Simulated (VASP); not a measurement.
# LiH (Fm-3m) in VASP: relaxation of cell and atoms with r2SCAN

Aim: the relaxation of cell and atoms of LiH with r2SCAN.

All numbers are computed with VASP 6.6.1; they aren't measurements. Logs are shortened: lines on timing, memory, paths and dates and some standing lists are left out, and cuts for length are marked.

**1. The cell of the first run**

The structure is cubic, space group Fm-3m (No. 225). The conventional cell has a = 4.005 Å, b = 4.005 Å, c = 4.005 Å, α = 90.00°, β = 90.00°, γ = 90.00°. Within 2.7 Å of Li (site symmetry m-3m) lie 6 H at 2.00 Å. H (site symmetry m-3m) has 6 Li at 2.00 Å within 2.7 Å.

**2. Relaxation of cell and atoms, r2SCAN, target pressure 10 GPa, at which the enthalpy is minimised**

File POSCAR:

```
LiH
1.0
    2.0023268344      2.0023268344      0.0000000000
   -2.0023268344      2.0023268344      0.0000000000
    0.0000000000      2.0023268344      2.0023268344
Li H
1 1
Direct
    0.0000000000      0.0000000000      0.0000000000
    0.5000000000      0.5000000000      0.0000000000
```

File INCAR.step1:

```
ALGO = Normal
EDIFF = 1E-5
EDIFFG = -0.005
ENCUT = 1350
GGA = PE
GGA_COMPAT = False
IBRION = 2
ISIF = 3
ISMEAR = 0
LASPH = True
LCHARG = False
LREAL = False
LWAVE = True
NELM = 120
NELMIN = 4
NSW = 100
PREC = Accurate
SIGMA = 0.01
```

File INCAR.step2:

```
ALGO = Normal
EDIFF = 1E-7
EDIFFG = -0.002
ENCUT = 1350
GGA_COMPAT = False
IBRION = 2
ISIF = 3
ISMEAR = 0
ISTART = 1
LASPH = True
LCHARG = False
LMIXTAU = True
LREAL = False
LWAVE = False
METAGGA = R2SCAN
NELM = 120
NELMIN = 4
NSW = 100
PREC = Accurate
PSTRESS = 100.0
SIGMA = 0.01
```

File KPOINTS:

```
k-points
0
Gamma
  10 10 10
```

Potentials or basis: VASP PAW PBE potentials, release 64 (Li_sv, H_h).

Run with:

```
cat potpaw_PBE.64/Li_sv/POTCAR potpaw_PBE.64/H_h/POTCAR > POTCAR
cp INCAR.step1 INCAR
mpirun -np 1 vasp_std > vasp.out
cp INCAR.step2 INCAR
mpirun -np 1 vasp_std > vasp.out
```

OUTCAR:

```text
EDIFF = 1E-7
   EDIFFG = -0.002
   ENCUT = 1350
   IBRION = 2
   ISIF = 3
   ISMEAR = 0
   ISTART = 1
   LASPH = True
   LREAL = False
   METAGGA = R2SCAN
   NELM = 120
   NELMIN = 4
   NSW = 100
   PREC = Accurate
   PSTRESS = 100.0

 ion  position               nearest neighbor table
   1  0.000  0.000  0.000-
   2  0.500  0.500  0.000-

  LATTYP: Found a face centered cubic cell.
 ALAT       =     4.0046536688

  Lattice vectors:

 A1 = (   0.0000000000,   2.0023268344,   2.0023268344)
 A2 = (   2.0023268344,   0.0000000000,   2.0023268344)
 A3 = (   2.0023268344,   2.0023268344,   0.0000000000)

Analysis of symmetry for initial positions (statically):
=====================================================================
 Subroutine PRICEL returns:
 Original cell was already a primitive cell.

 Routine SETGRP: Setting up the symmetry group for a
 face centered cubic supercell.

 Subroutine GETGRP returns: Found 48 space group operations
 (whereof 48 operations were pure point group operations)
 out of a pool of 48 trial point group operations.

The static configuration has the point symmetry O_h .

Analysis of symmetry for dynamics (positions and initial velocities):
=====================================================================
 Subroutine PRICEL returns:
 Original cell was already a primitive cell.

 Routine SETGRP: Setting up the symmetry group for a
 face centered cubic supercell.

 Subroutine GETGRP returns: Found 48 space group operations
 (whereof 48 operations were pure point group operations)
 out of a pool of 48 trial point group operations.

The dynamic configuration has the point symmetry O_h .

 Subroutine INISYM returns: Found 48 space group operations
 (whereof 48 operations are pure point group operations),
 and found     1 'primitive' translations

----------------------------------------------------------------------------------------

                                     Primitive cell

  volume of cell :      16.0559

  direct lattice vectors                    reciprocal lattice vectors
     2.002326834  2.002326834  0.000000000     0.249709484  0.249709484 -0.249709484
    -2.002326834  2.002326834  0.000000000    -0.249709484  0.249709484 -0.249709484
     0.000000000  2.002326834  2.002326834     0.000000000  0.000000000  0.499418967

  length of vectors
     2.831717766  2.831717766  2.831717766     0.432509513  0.432509513  0.499418967

  position of ions in fractional coordinates (direct lattice)
     0.000000000  0.000000000  0.000000000
     0.500000000  0.500000000  0.000000000

  ion indices of the primitive-cell ions
   primitive index   ion index
                 1           1
                 2           2

----------------------------------------------------------------------------------------

 KPOINTS: k-points

Automatic generation of k-mesh.
 Grid dimensions read from file:
 generate k-points for:   10   10   10

 Generating k-lattice:

  Cartesian coordinates                     Fractional coordinates (reciprocal lattice)
     0.024970948  0.024970948 -0.024970948     0.100000000  0.000000000  0.000000000
    -0.024970948  0.024970948 -0.024970948     0.000000000  0.100000000  0.000000000
     0.000000000  0.000000000  0.049941897     0.000000000  0.000000000  0.100000000

  Length of vectors
     0.043250951  0.043250951  0.049941897

  Shift w.r.t. Gamma in fractional coordinates (k-lattice)
     0.000000000  0.000000000  0.000000000

 Subroutine IBZKPT returns following result:
 ===========================================

 Found     47 irreducible k-points:

 Following reciprocal coordinates:
            Coordinates               Weight
  0.000000  0.000000  0.000000      1.000000
  0.100000  0.000000  0.000000      8.000000
  0.200000  0.000000  0.000000      8.000000
  0.300000  0.000000  0.000000      8.000000
  0.400000  0.000000  0.000000      8.000000
  0.500000  0.000000  0.000000      4.000000
[... 16 lines left out ...]
  0.300000  0.300000  0.000000     12.000000
  0.400000  0.300000  0.000000     24.000000
 [... further k-points ...]
   k-points           NKPTS =     47   k-points in BZ     NKDIM =     47   number of bands    NBANDS=      6
   number of dos      NEDOS =    301   number of ions     NIONS =      2
   total plane-waves  NPLWV =  46656
   dimension x,y,z NGX =    36 NGY =   36 NGZ =   36
   dimension x,y,z NGXF=    72 NGYF=   72 NGZF=   72
   ions per type =               1   1
   NGX,Y,Z   is equivalent  to a cutoff of  21.14, 21.14, 21.14 a.u.
   NGXF,Y,Z  is equivalent  to a cutoff of  42.27, 42.27, 42.27 a.u.
 SYSTEM =  unknown system
   PREC   = accura    normal or accurate (medium, high low for compatibility)
   ISTART =      1    job   : 0-new  1-cont  2-samecut
   ICHARG =      0    charge: 1-file 2-atom 10-const
   ISPIN  =      1    spin polarized calculation?
   LNONCOLLINEAR =      F non collinear calculations
   LSORBIT =      F    spin-orbit coupling
   LASPH  =      T    aspherical Exc in radial PAW
   ENCUT  = 1350.0 eV  99.22 Ry    9.96 a.u.   8.48  8.48  8.48*2*pi/ulx,y,z
   NELM   =    120;   NELMIN=  4; NELMDL=  0     # of ELM steps
   EDIFF  = 0.1E-06   stopping-criterion for ELM
   LREAL  =      F    real-space projection
   EDIFFG = -.2E-02   stopping-criterion for IOM
   NSW    =    100    number of steps for IOM
   IBRION =      2    ionic relax: 0-MD 1-quasi-New 2-CG
   NFREE  =      1    steps in history (QN), initial steepest desc. (CG)
   ISIF   =      3    stress and relaxation
   ISYM   =      2    0-nonsym 1-usesym 2-fastsym
   POTIM  = 0.5000    time-step for ionic-motion
   TEBEG  =    0.0;   TEEND  =   0.0 temperature during run
   PSTRESS=  100.0 pullay stress
   NELECT =       4.0000    total number of electrons
   NUPDOWN=      -1.0000    fix difference up-down
   EMIN   =  10.00;   EMAX   =-10.00  energy-range for DOS
   EFERMI =   0.00;   METHOD = LEGACY
   ISMEAR =     0;   SIGMA  =   0.01  broadening in eV -4-tet -1-fermi 0-gaus
   EFERMI_NEDOS =   21; number of points for ismear=-14 and -15
   IALGO  =     38    algorithm
   IMIX   =      4    mixing-type and parameters
     AMIX     =   0.40;   BMIX     =  1.00
     AMIX_MAG =   1.60;   BMIX_MAG =  1.00
  volume/ion in A,a.u.               =       8.03        54.18
  Fermi-wavevector in a.u.,A,eV,Ry     =   1.030109  1.946624 14.437477  1.061125
  Thomas-Fermi vector in A             =   2.164191
   LORBIT       =      0    0 simple, 1 ext, 2 COOP (PROOUT), +10 PAW based schemes
   METAGGA = R2SCAN    functional components
   LHFCALC =     F    Hartree Fock is set to
   AEXX    =    0.0000 exact exchange contribution
   IVDW    =     0    specifies the selected vdW correction
   LEPSILON=     F    determine dielectric tensor
   LRPA    =     F    only Hartree local field effects (RPA)
 conjugate gradient relaxation of ions
 non-spin polarized calculation
 Gauss-broadening in eV      SIGMA  =   0.01
  energy-cutoff  :     1350.00
  volume of cell :       16.06
 maximum number of plane-waves:      1835
 NGX is ok and might be reduce to    36

--------------------------------------- Ionic step        1  -------------------------------------------

 number of electron       4.0000000 magnetization

 Free energy of the ion-electron system (eV)
  ---------------------------------------------------
  ext. energy  EPLUGINS =         0.00000000
  ---------------------------------------------------
  free energy    TOTEN  =        -6.82250689 eV

  energy without entropy =       -6.82250689  energy(sigma->0) =       -6.82250689

 E-fermi :  -0.1160     XC(G=0):  -8.8316

 val. band max:       -0.1767480130   @ k =   0.5000   0.5000   0.0000
 cond. band min:       3.4019558290   @ k =   0.5000   0.5000   0.0000
 fundamental gap:      3.5787038420
 Fermi energy:        -0.1159786417

 k-point     1 :       0.0000    0.0000    0.0000
  band No.  band energies     occupation
      1     -45.8947      2.00000
      2      -5.6393      2.00000
      3      17.4825      0.00000
      4      19.2276      0.00000
      5      19.2276      0.00000
      6      19.2276      0.00000

 k-point     2 :       0.1000    0.0000    0.0000
  band No.  band energies     occupation
      1     -45.8904      2.00000
      2      -5.4588      2.00000
      3      15.7110      0.00000
      4      18.2265      0.00000
      5      18.7791      0.00000
      6      18.7791      0.00000
[... 341 lines left out ...]
  FREE ENERGIE OF THE ION-ELECTRON SYSTEM (eV)
  ---------------------------------------------------
  free  energy   TOTEN  =        -6.7344996125 eV

  energy  without entropy=       -6.7344996125  energy(sigma->0) =       -6.73449961

  enthalpy is  TOTEN    =        -5.9238820816 eV   P V=        0.8106175309

--------------------------------------- Ionic step        5  -------------------------------------------

 number of electron       4.0000000 magnetization

 Free energy of the ion-electron system (eV)
  ---------------------------------------------------
  ext. energy  EPLUGINS =         0.00000000
  ---------------------------------------------------
  free energy    TOTEN  =        -6.74143295 eV

  energy without entropy =       -6.74143295  energy(sigma->0) =       -6.74143295

 E-fermi :   0.9910     XC(G=0):  -9.5655

 val. band max:        0.8501561730   @ k =   0.5000   0.5000   0.0000
 cond. band min:       4.2767600878   @ k =   0.5000   0.5000   0.0000
 fundamental gap:      3.4266039148
 Fermi energy:         0.9910407663

 k-point     1 :       0.0000    0.0000    0.0000
  band No.  band energies     occupation
      1     -44.6820      2.00000
      2      -5.4456      2.00000
      3      21.4288      0.00000
      4      22.5677      0.00000
      5      22.5677      0.00000
      6      22.5677      0.00000

 k-point     2 :       0.1000    0.0000    0.0000
  band No.  band energies     occupation
      1     -44.6728      2.00000
      2      -5.2541      2.00000
      3      18.8922      0.00000
      4      21.7767      0.00000
      5      22.0266      0.00000
      6      22.0266      0.00000
[... 220 lines left out ...]
 POSITION                                       TOTAL-FORCE (eV/Angst)
 -----------------------------------------------------------------------------------
      0.00000      0.00000     -0.00000         0.000000      0.000000      0.000000
      0.00000      1.87069     -0.00000        -0.000000     -0.000000      0.000000
 -----------------------------------------------------------------------------------
    total drift:                               -0.000000      0.000000     -0.000000

  FREE ENERGIE OF THE ION-ELECTRON SYSTEM (eV)
  ---------------------------------------------------
  free  energy   TOTEN  =        -6.7414329475 eV

  energy  without entropy=       -6.7414329475  energy(sigma->0) =       -6.74143295

  enthalpy is  TOTEN    =        -5.9242356306 eV   P V=        0.8171973169

 reached required accuracy - stopping structural energy minimisation
```

Run time: 9.2 min. Hardware: 1 thread of Intel Xeon Platinum 8175M at 2.50GHz (Skylake/Cascade Lake), shared host; peak memory 0.23 GiB.

What came out:

| Property | Result |
| --- | --- |
| Free energy | -6.7414 eV |
| Relaxed volume | 6.55 Å³/atom |
| Relaxed cell | a = 2.646 Å, b = 2.646 Å, c = 2.646 Å, α = 60.00°, β = 60.00°, γ = 90.00° |
| Space group after relaxing (to 0.1 Å) | Fm-3m (No. 225) |
| Energy change on relaxing (the run minimises the enthalpy) | +40.5 meV/atom |
| Ionic steps | 5 |
| Pressure after relaxing | 10.0 GPa |
| Band gap on the k mesh | 3.43 eV |

The path:
| step | energy change (eV) | largest force (eV/Å) | pressure (GPa) | volume (Å³) |
| --- | --- | --- | --- | --- |
| 1 | 0.0000 | 0.0000 | -0.22 | 16.06 |
| 2 | 0.0100 | 0.0000 | 3.05 | 14.89 |
| 3 | 0.0620 | 0.0000 | 8.19 | 13.42 |
| 4 | 0.0880 | 0.0000 | 10.61 | 12.99 |
| 5 | 0.0811 | 0.0000 | 10.00 | 13.09 |

Final structure:
```xyz
2
Lattice="1.8707 1.8707 0.0000 -1.8707 1.8707 0.0000 0.0000 1.8707 1.8707" Properties=species:S:1:pos:R:3 pbc="T T T"
Li    0.0000    0.0000    0.0000
H     0.0000    1.8707    0.0000
```

Caveat: the cell is relaxed towards a set pressure, so the run minimises the enthalpy, not the energy; the volume moved by over 15 % at a fixed basis, so the end points are rough; the PAW data sets were made with another functional, which shifts forces and pressure a little. A k mesh can miss the band edges.
